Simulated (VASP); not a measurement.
# Hg (Immm) in VASP: further runs

The runs below take Hg through single point, with PBEsol.

All numbers are computed with VASP 6.6.1; they aren't measurements. Logs are shortened: lines on timing, memory, paths and dates and some standing lists are left out, and cuts for length are marked.

### 1 The cell of the first run

It takes space group Immm (No. 71, orthorhombic). Conventional cell: a = 3.605 Å, b = 3.974 Å, c = 4.139 Å, α = 90.00°, β = 90.00°, γ = 90.00°. Within 4.5 Å of Hg (site symmetry mmm) lie 14 Hg at 3.39 to 4.14 Å.

### 2 Single point, PBEsol (strain -0.0400 x Voigt [0, 1, 0, 0, 0, 0])

Input file INCAR:

```
SYSTEM = Hg
PREC = Accurate ; ENCUT = 520
EDIFF = 1E-6 ; ISMEAR = 0
SIGMA = 0.15 ; LREAL = .False.
LASPH = .True. ; NELM = 60
ALGO = Fast ; ISIF = 2
LWAVE = .False. ; LCHARG = .False.
GGA = PS ; NBANDS = 12
```

Input file KPOINTS:

```
Automatic mesh
0
Gamma
  18 18 18
  0 0 0
```

Input file POSCAR:

```
Hg
1.0
   -2.0696950000      1.9869072000      1.8022580000
    2.0696950000     -1.9869072000      1.8022580000
    2.0696950000      1.9869072000     -1.8022580000
Hg
1
Direct
    0.0000000000      0.0000000000      0.0000000000
```

Potentials or basis: VASP PAW PBE potentials, release 64 (Hg).

Command:

```bash
> cat potpaw_PBE.64/Hg/POTCAR > POTCAR
> mpirun -np 1 vasp_std > vasp.out
```

OUTCAR:

```text
SYSTEM = Hg
   PREC = Accurate
   ENCUT = 520
   EDIFF = 1E-6
   ISMEAR = 0
   LREAL = .False.
   LASPH = .True.
   NELM = 60
   ISIF = 2
   GGA = PS

 ion  position               nearest neighbor table
   1  0.000  0.000  0.000-

  LATTYP: Found a body centered orthorhombic cell.
 ALAT       =     3.6045160000
 B/A-ratio  =     1.1024543656
 C/A-ratio  =     1.1483899641

  Lattice vectors:

 A1 = (  -2.0696950000,   1.9869072000,  -1.8022580000)
 A2 = (  -2.0696950000,  -1.9869072000,   1.8022580000)
 A3 = (   2.0696950000,   1.9869072000,   1.8022580000)

Analysis of symmetry for initial positions (statically):
=====================================================================
 Subroutine PRICEL returns:
 Original cell was already a primitive cell.

 Routine SETGRP: Setting up the symmetry group for a
 body centered orthorhombic supercell.

 Subroutine GETGRP returns: Found  8 space group operations
 (whereof  8 operations were pure point group operations)
 out of a pool of  8 trial point group operations.

The static configuration has the point symmetry D_2h.

Analysis of symmetry for dynamics (positions and initial velocities):
=====================================================================
 Subroutine PRICEL returns:
 Original cell was already a primitive cell.

 Routine SETGRP: Setting up the symmetry group for a
 body centered orthorhombic supercell.

 Subroutine GETGRP returns: Found  8 space group operations
 (whereof  8 operations were pure point group operations)
 out of a pool of  8 trial point group operations.

The dynamic configuration has the point symmetry D_2h.

 Subroutine INISYM returns: Found  8 space group operations
 (whereof  8 operations are pure point group operations),
 and found     1 'primitive' translations

----------------------------------------------------------------------------------------

                                     Primitive cell

  volume of cell :      29.6456

  direct lattice vectors                    reciprocal lattice vectors
    -2.069695000  1.986907200  1.802258000     0.000000000  0.251647384  0.277429758
     2.069695000 -1.986907200  1.802258000     0.241581489  0.000000000  0.277429758
     2.069695000  1.986907200 -1.802258000     0.241581489  0.251647384  0.000000000

  length of vectors
     3.388151637  3.388151637  3.388151637     0.374557975  0.367870747  0.348838103

  position of ions in fractional coordinates (direct lattice)
     0.000000000  0.000000000  0.000000000

  ion indices of the primitive-cell ions
   primitive index   ion index
                 1           1

----------------------------------------------------------------------------------------

 KPOINTS: Automatic mesh

Automatic generation of k-mesh.
 Grid dimensions read from file:
 generate k-points for:   18   18   18

 Generating k-lattice:

  Cartesian coordinates                     Fractional coordinates (reciprocal lattice)
     0.000000000  0.013980410  0.015412764     0.055555556  0.000000000  0.000000000
     0.013421194  0.000000000  0.015412764     0.000000000  0.055555556 -0.000000000
     0.013421194  0.013980410  0.000000000     0.000000000 -0.000000000  0.055555556

  Length of vectors
     0.020808776  0.020437264  0.019379895

  Shift w.r.t. Gamma in fractional coordinates (k-lattice)
     0.000000000  0.000000000  0.000000000

 Subroutine IBZKPT returns following result:
 ===========================================

 Found    865 irreducible k-points:

 Following reciprocal coordinates:
            Coordinates               Weight
  0.000000  0.000000  0.000000      1.000000
  0.055556  0.000000  0.000000      4.000000
  0.111111  0.000000  0.000000      4.000000
  0.166667  0.000000  0.000000      4.000000
  0.222222 -0.000000  0.000000      4.000000
  0.277778 -0.000000  0.000000      4.000000
[... 16 lines left out ...]
 -0.333333  0.055556 -0.000000      8.000000
 -0.277778  0.055556 -0.000000      8.000000
 [... further k-points ...]
   k-points           NKPTS =    865   k-points in BZ     NKDIM =    865   number of bands    NBANDS=     12
   number of dos      NEDOS =    301   number of ions     NIONS =      1
   total plane-waves  NPLWV =  21952
   dimension x,y,z NGX =    28 NGY =   28 NGZ =   28
   dimension x,y,z NGXF=    56 NGYF=   56 NGZF=   56
   ions per type =               1
   NGX,Y,Z   is equivalent  to a cutoff of  13.74, 13.74, 13.74 a.u.
   NGXF,Y,Z  is equivalent  to a cutoff of  27.48, 27.48, 27.48 a.u.
 SYSTEM =  Hg
   PREC   = accura    normal or accurate (medium, high low for compatibility)
   ISTART =      0    job   : 0-new  1-cont  2-samecut
   ICHARG =      2    charge: 1-file 2-atom 10-const
   ISPIN  =      1    spin polarized calculation?
   LNONCOLLINEAR =      F non collinear calculations
   LSORBIT =      F    spin-orbit coupling
   LASPH  =      T    aspherical Exc in radial PAW
   ENCUT  =  520.0 eV  38.22 Ry    6.18 a.u.   6.30  6.30  6.30*2*pi/ulx,y,z
   NELM   =     60;   NELMIN=  2; NELMDL= -5     # of ELM steps
   EDIFF  = 0.1E-05   stopping-criterion for ELM
   LREAL  =      F    real-space projection
   EDIFFG = 0.1E-04   stopping-criterion for IOM
   NSW    =      0    number of steps for IOM
   IBRION =     -1    ionic relax: 0-MD 1-quasi-New 2-CG
   NFREE  =      0    steps in history (QN), initial steepest desc. (CG)
   ISIF   =      2    stress and relaxation
   ISYM   =      2    0-nonsym 1-usesym 2-fastsym
   POTIM  = 0.5000    time-step for ionic-motion
   TEBEG  =    0.0;   TEEND  =   0.0 temperature during run
   PSTRESS=    0.0 pullay stress
   NELECT =      12.0000    total number of electrons
   NUPDOWN=      -1.0000    fix difference up-down
   EMIN   =  10.00;   EMAX   =-10.00  energy-range for DOS
   EFERMI =   0.00;   METHOD = LEGACY
   ISMEAR =     0;   SIGMA  =   0.15  broadening in eV -4-tet -1-fermi 0-gaus
   EFERMI_NEDOS =   21; number of points for ismear=-14 and -15
   IALGO  =     68    algorithm
   IMIX   =      4    mixing-type and parameters
     AMIX     =   0.40;   BMIX     =  1.00
     AMIX_MAG =   1.60;   BMIX_MAG =  1.00
  volume/ion in A,a.u.               =      29.65       200.06
  Fermi-wavevector in a.u.,A,eV,Ry     =   1.211012  2.288480 19.953610  1.466549
  Thomas-Fermi vector in A             =   2.346540
   LORBIT       =      0    0 simple, 1 ext, 2 COOP (PROOUT), +10 PAW based schemes
   GGA     = PS    functional components
   LHFCALC =     F    Hartree Fock is set to
   AEXX    =    0.0000 exact exchange contribution
   IVDW    =     0    specifies the selected vdW correction
   LEPSILON=     F    determine dielectric tensor
   LRPA    =     F    only Hartree local field effects (RPA)
 non-spin polarized calculation
 RMM-DIIS sequential band-by-band and
 Gauss-broadening in eV      SIGMA  =   0.15
  energy-cutoff  :      520.00
  volume of cell :       29.65
 maximum number of plane-waves:       817
 NGX is ok and might be reduce to    28

 number of electron      11.9999999 magnetization

 Free energy of the ion-electron system (eV)
  ---------------------------------------------------
  ext. energy  EPLUGINS =         0.00000000
  ---------------------------------------------------
  free energy    TOTEN  =        -0.48277577 eV

  energy without entropy =       -0.48070807  energy(sigma->0) =       -0.48174192

 E-fermi :   0.8931     XC(G=0):  -9.8316

 val. band max:        0.8816678098   @ k =  -0.1111  -0.4444   0.0556
 cond. band min:       0.9120643719   @ k =   0.5000  -0.3333   0.3333
 fundamental gap:      0.0303965621
 Fermi energy:         0.8931196294

 k-point     1 :       0.0000    0.0000    0.0000
  band No.  band energies     occupation
      1      -6.4550      2.00000
      2      -5.5886      2.00000
      3      -5.3855      2.00000
      4      -5.3263      2.00000
      5      -5.0577      2.00000
      6      -4.7996      2.00000
      7      13.2665      0.00000
      8      13.2796      0.00000
      9      15.2476      0.00000
     10      15.3754      0.00000
     11      16.1203      0.00000
     12      16.5495      0.00000

 k-point     2 :       0.0556    0.0000    0.0000
  band No.  band energies     occupation
      1      -6.3810      2.00000
      2      -5.5790      2.00000
      3      -5.3796      2.00000
      4      -5.3260      2.00000
      5      -5.0511      2.00000
      6      -4.8082      2.00000
      7      12.9862      0.00000
      8      13.0729      0.00000
      9      14.6498      0.00000
     10      15.2125      0.00000
     11      15.5807      0.00000
     12      16.4263      0.00000

 k-point     3 :       0.1111    0.0000    0.0000
  band No.  band energies     occupation
      1      -6.1688      2.00000
      2      -5.5704      2.00000
      3      -5.3421      2.00000
      4      -5.3196      2.00000
      5      -5.0296      2.00000
      6      -4.8300      2.00000
      7      12.1365      0.00000
      8      12.5366      0.00000
      9      13.2143      0.00000
     10      14.7373      0.00000
     11      14.8867      0.00000
     12      16.6031      0.00000
[... 286 lines left out ...]
 k-point    23 :      -0.3333    0.0556   -0.0000
  band No.  band energies     occupation
      1      -5.7397      2.00000
      2      -5.7130      2.00000
      3      -4.9013      2.00000
      4      -4.8904      2.00000
      5      -4.8612      2.00000
      6      -3.8388      2.00000
      7       5.8823      0.00000
      8       9.1918      0.00000
      9      10.3419      0.00000
     10      13.2816      0.00000
     11      14.6390      0.00000
     12      18.8825      0.00000

 k-point    24 :      -0.2778    0.0556   -0.0000
  band No.  band energies     occupation
      1      -5.6875      2.00000
      2      -5.6555      2.00000
      3      -5.0717      2.00000
      4      -4.9692      2.00000
      5      -4.8748      2.00000
      6      -4.5495      2.00000
      7       7.6736      0.00000
      8       9.8723      0.00000
      9      11.0202      0.00000
     10      13.5577      0.00000
     11      14.9251      0.00000
     12      18.0987      0.00000

 [... further k-points ...]

------------------------ aborting loop because EDIFF is reached ----------------------------------------

  FORCE on cell =-STRESS in cart. coord.  units (eV):
  Direction    XX          YY          ZZ          XY          YZ          ZX
  --------------------------------------------------------------------------------------
  -------------------------------------------------------------------------------------
  Total       -0.5980848     -0.5795472     -0.5576942      0.0000000      0.0000000      0.0000000
  in kB      -32.3230567    -31.3212092    -30.1401761      0.0000000      0.0000000      0.0000000
  external PRESSURE =     -31.2614807 kB  Pullay stress =       0.0000000 kB

 VOLUME and BASIS-vectors are now :
 -----------------------------------------------------------------------------
  energy-cutoff  :      520.00
  volume of cell :       29.65
      direct lattice vectors                 reciprocal lattice vectors
    -2.069695000  1.986907200  1.802258000     0.000000000  0.251647384  0.277429758
     2.069695000 -1.986907200  1.802258000     0.241581489  0.000000000  0.277429758
     2.069695000  1.986907200 -1.802258000     0.241581489  0.251647384  0.000000000

 POSITION                                       TOTAL-FORCE (eV/Angst)
 -----------------------------------------------------------------------------------
      0.00000      0.00000      0.00000        -0.000000     -0.000000     -0.000000
 -----------------------------------------------------------------------------------
    total drift:                                0.000000     -0.000000     -0.000000

  FREE ENERGIE OF THE ION-ELECTRON SYSTEM (eV)
  ---------------------------------------------------
  free  energy   TOTEN  =        -0.4827757711 eV

  energy  without entropy=       -0.4807080664  energy(sigma->0) =       -0.48174192
```

Run time: 1.8 min. Hardware: 1 thread of Intel Xeon 6975P-C (Granite Rapids), shared host; peak memory 0.4 GiB.

Results:

- Free energy: -0.4828 eV
- Pressure: -3.1 GPa
- Band gap on the k mesh: zero (bands 6 and 7 overlap by 2.18 eV)

Caveat: the cell differs from its parent crystal (strain -0.0400 x Voigt [0, 1, 0, 0, 0, 0]); the cell stands under tension; the PAW data sets were made with another functional, which shifts forces and pressure a little; spin-orbit coupling is left out, which moves the levels of the heavy elements.

### 3 Single point, PBEsol (strain -0.0200 x Voigt [0, 1, 0, 0, 0, 0])

Input file INCAR:

```
ALGO     = Fast           # electronic algorithm
EDIFF    = 1E-6           # SCF threshold, eV
ENCUT    = 520            # plane-wave cutoff, eV
GGA      = PS             # functional
ISIF     = 2              # what is computed and relaxed
ISMEAR   = 0              # smearing method
LASPH    = True           # aspherical terms in the spheres
LCHARG   = False          # write CHGCAR
LREAL    = False          # projectors in reciprocal space
LWAVE    = False          # write WAVECAR
NBANDS   = 12             # bands
NELM     = 100            # most SCF steps
PREC     = Accurate       # precision mode
SIGMA    = 0.15           # smearing width, eV
```

Input file KPOINTS:

```
k-points
0
Gamma
  18 18 18
```

Input file POSCAR:

```
Hg
1.0
   -2.0696950000      2.0283011000      1.8022580000
    2.0696950000     -2.0283011000      1.8022580000
    2.0696950000      2.0283011000     -1.8022580000
Hg
1
Direct
    0.0000000000      0.0000000000      0.0000000000
```

Potentials or basis: VASP PAW PBE potentials, release 64 (Hg).

Command:

```bash
> cat potpaw_PBE.64/Hg/POTCAR > POTCAR
> mpirun -np 1 vasp_std > vasp.out
```

Run time: 1.9 min. Hardware: 1 thread of Intel Xeon 6975P-C (Granite Rapids), shared host; peak memory 0.41 GiB.

Results (log left out):

* Free energy: -0.4709 eV
* Pressure: -3.1 GPa
* Band gap on the k mesh: zero (bands 6 and 7 overlap by 1.99 eV)

Stress tensor (GPa, compression positive):
```
-3.24  0.00  0.00
 0.00 -3.16  0.00
 0.00  0.00 -3.03
```

Levels at points of the mesh, in eV from the Fermi level:
```
           k point  band 2  band 3  band 4  band 5  band 6  band 7  band 8  band 9  band 10  band 11
(0.00, 0.00, 0.00)   -6.46   -6.22   -6.20   -5.95   -5.68   12.08   12.08   14.27    14.60    14.96
(0.50, 0.00, 0.00)   -6.67   -5.81   -5.59   -5.38   -1.35   -0.25    7.59    8.50    11.59    12.87
(0.00, 0.50, 0.00)   -6.64   -5.86   -5.59   -5.40   -1.44   -0.31    7.84    8.80    11.91    13.12
(0.50, 0.50, 0.00)   -6.40   -6.01   -5.82   -5.42   -2.15   -0.70    9.59   10.83    14.12    14.79
(0.50, 0.50, 0.50)   -6.70   -5.50   -5.49   -5.42    1.29    2.81    3.15    5.57     8.15    10.13
```

Caveat: the cell differs from its parent crystal (strain -0.0200 x Voigt [0, 1, 0, 0, 0, 0]); the cell stands under tension; the PAW data sets were made with another functional, which shifts forces and pressure a little; spin-orbit coupling is left out, which moves the levels of the heavy elements.

The gap in the log of VASP goes by the Fermi energy; the results here count the filled bands.